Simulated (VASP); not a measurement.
# Ir (P6_3/mmc) in VASP: a series of runs, part 2 of 2

VASP 6.6.1. The steps go on from the part before.

## (4) Single point, r2SCAN

This run uses another cell than the first one, of 14.27 Å³/atom.

Contents of POSCAR:

```
Ir
1.0
    2.7287667110      0.0000000029      0.0000000000
   -1.3643833580      2.3631812913      0.0000000000
    0.0000000000      0.0000000000      4.4243115536
Ir
2
Direct
    0.6666666667      0.3333333333      0.7500000000
    0.3333333333      0.6666666667      0.2500000000
```

Contents of INCAR.step1:

```
PREC = Accurate ; ENCUT = 520
ISMEAR = 1 ; SIGMA = 0.1
LREAL = F ; LASPH = T
NELM = 60 ; NBANDS = 16
GGA = PE ; ALGO = Normal
EDIFF = 1E-4 ; LWAVE = T
LCHARG = F
```

Contents of INCAR.step2:

```
PREC = Accurate ; ENCUT = 520
EDIFF = 1E-6 ; ISMEAR = 1
SIGMA = 0.1 ; LREAL = F
LASPH = T ; NELM = 60
ALGO = Normal ; ISIF = 2
LWAVE = F ; LCHARG = T
METAGGA = R2SCAN ; LMIXTAU = T
LELF = T ; LVHAR = T
NBANDS = 16 ; ISTART = 1
```

Contents of KPOINTS:

```
regular mesh
0
Gamma
  14 14 8
```

Potentials or basis: VASP PAW PBE potentials, release 64 (Ir).

Command:

```
$ cat potpaw_PBE.64/Ir/POTCAR > POTCAR
$ cp INCAR.step1 INCAR
$ mpirun -np 1 vasp_std > vasp.out
$ cp INCAR.step2 INCAR
$ mpirun -np 1 vasp_std > vasp.out
```

OUTCAR:

```text
PREC = Accurate
   ENCUT = 520
   EDIFF = 1E-6
   ISMEAR = 1
   LREAL = F
   LASPH = T
   NELM = 60
   ISIF = 2
   METAGGA = R2SCAN
   ISTART = 1

 ion  position               nearest neighbor table
   1  0.667  0.333  0.750-   2 2.72   2 2.72   2 2.72   2 2.72   2 2.72   2 2.72
   2  0.333  0.667  0.250-   1 2.72   1 2.72   1 2.72   1 2.72   1 2.72   1 2.72

  LATTYP: Found a hexagonal cell.
 ALAT       =     2.7287667110
 C/A-ratio  =     1.6213593986

  Lattice vectors:

 A1 = (   2.7287667110,   0.0000000029,   0.0000000000)
 A2 = (  -1.3643833580,   2.3631812913,   0.0000000000)
 A3 = (   0.0000000000,   0.0000000000,   4.4243115536)

Analysis of symmetry for initial positions (statically):
=====================================================================
 Subroutine PRICEL returns:
 Original cell was already a primitive cell.

 Routine SETGRP: Setting up the symmetry group for a
 hexagonal supercell.

 Subroutine GETGRP returns: Found 24 space group operations
 (whereof 12 operations were pure point group operations)
 out of a pool of 24 trial point group operations.

[... 157 lines left out ...]
  ---------------------------------------------------
  ext. energy  EPLUGINS =         0.00000000
  ---------------------------------------------------
  free energy    TOTEN  =      -104.54818541 eV

  energy without entropy =     -104.54758217  energy(sigma->0) =     -104.54798433

 E-fermi :  10.1767     XC(G=0): -15.2779

 val. band max:       10.1746503296   @ k =   0.2857   0.0714   0.0000
 cond. band min:      10.1932048386   @ k =   0.1429   0.1429   0.3750
 fundamental gap:      0.0185545090
 Fermi energy:        10.1766747373

 k-point     1 :       0.0000    0.0000    0.0000
  band No.  band energies     occupation
      1      -1.4092      2.00000
      2       1.7255      2.00000
      3       6.1121      2.00000
      4       6.2161      2.00000
      5       6.2161      2.00000
      6       6.8883      2.00000
[... 433 lines left out ...]
      3       4.0604      2.00000
      4       4.9861      2.00000
      5       5.6760      2.00000
      6       5.9327      2.00000
[... 8 lines left out ...]
     15      24.1848      0.00000
     16      24.2885      0.00000

 [... further k-points ...]
[... 5 lines left out ...]
  --------------------------------------------------------------------------------------
  -------------------------------------------------------------------------------------
  Total        0.4288562      0.4288562      0.4634530      0.0000000     -0.0000000      0.0000000
  in kB       24.0831433     24.0831433     26.0259814      0.0000000     -0.0000000      0.0000000
  external PRESSURE =      24.7307560 kB  Pullay stress =       0.0000000 kB

 VOLUME and BASIS-vectors are now :
 -----------------------------------------------------------------------------
  energy-cutoff  :      520.00
  volume of cell :       28.53
      direct lattice vectors                 reciprocal lattice vectors
     2.728766711  0.000000003  0.000000000     0.366465919  0.211579197  0.000000000
    -1.364383358  2.363181291  0.000000000    -0.000000000  0.423158394  0.000000000
     0.000000000  0.000000000  4.424311554     0.000000000  0.000000000  0.226023866

 POSITION                                       TOTAL-FORCE (eV/Angst)
 -----------------------------------------------------------------------------------
      1.36438      0.78773      3.31823         0.000000     -0.000000      0.000000
     -0.00000      1.57545      1.10608        -0.000000      0.000000      0.000000
 -----------------------------------------------------------------------------------
    total drift:                               -0.000000      0.000000     -0.000000

  FREE ENERGIE OF THE ION-ELECTRON SYSTEM (eV)
  ---------------------------------------------------
  free  energy   TOTEN  =      -104.5481854056 eV

  energy  without entropy=     -104.5475821688  energy(sigma->0) =     -104.54798433
```

OUTCAR.step1:

```text
PREC = Accurate
   ENCUT = 520
   ISMEAR = 1
   LREAL = F
   LASPH = T
[... 679 lines left out ...]
 -----------------------------------------------------------------------------------
      1.36438      0.78773      3.31823         0.000000      0.000000      0.000000
     -0.00000      1.57545      1.10608        -0.000000     -0.000000      0.000000
 -----------------------------------------------------------------------------------
    total drift:                               -0.000000      0.000000     -0.000000

  FREE ENERGIE OF THE ION-ELECTRON SYSTEM (eV)
  ---------------------------------------------------
  free  energy   TOTEN  =       -17.5295612279 eV

  energy  without entropy=      -17.5285331861  energy(sigma->0) =      -17.52921855
```

Wall time 2.7 min (1 thread of AMD EPYC 7R13 (Zen 3), shared host); peak memory 0.15 GiB.

What came out:

```
Free energy            : -104.5482 eV
Pressure               : 2.5 GPa
Band gap on the k mesh : zero (bands 9 and 10 overlap by 3.41 eV)
```

Levels at points of the mesh, in eV from the Fermi level:
```
           k point  band 5  band 6  band 7  band 8  band 9  band 10  band 11  band 12  band 13  band 14
(0.00, 0.00, 0.00)   -3.96   -3.29   -3.29   -2.48   -2.48    -0.78     0.27     0.27     7.39    15.12
(0.50, 0.00, 0.00)   -3.70   -3.53   -3.08    0.72    0.97     1.15     3.06     4.59     8.67    10.70
(0.00, 0.00, 0.50)   -4.09   -4.09   -4.09   -4.09   -0.51    -0.51    -0.51    -0.51    14.39    14.39
(0.50, 0.00, 0.50)   -2.21   -2.21   -0.98   -0.98    0.97     0.97     2.10     2.10     8.03     8.03
```

Caveat: the PAW data sets were made with another functional, which shifts forces and pressure a little; spin-orbit coupling is left out, which moves the levels of the heavy elements.

## (5) The runs side by side

| cell | gap on the mesh (eV) | pressure (GPa) |
| --- | --- | --- |
| a = 2.719, b = 2.719, c = 4.410 Å, angles 90.0, 90.0, 120.0°, 2 atoms | none | 6.6 |
| a = 2.724, b = 2.724, c = 4.417 Å, angles 90.0, 90.0, 120.0°, 2 atoms | none | 4.5 |
| a = 2.729, b = 2.729, c = 4.424 Å, angles 90.0, 90.0, 120.0°, 2 atoms | none | 2.5 |

Alike in all rows: task single point; level r2SCAN; potentials or basis VASP PAW PBE potentials, release 64 (Ir); no spin polarisation; k mesh 14 × 14 × 8; cutoff (eV) 520; smearing methfessel-paxton 0.1 eV.

Caveats: the PAW data sets were made with another functional, which shifts forces and pressure a little; spin-orbit coupling is left out, which moves the levels of the heavy elements; the cell stands under pressure (at least some runs).

Absolute energies hang on the potentials; compare differences alone.
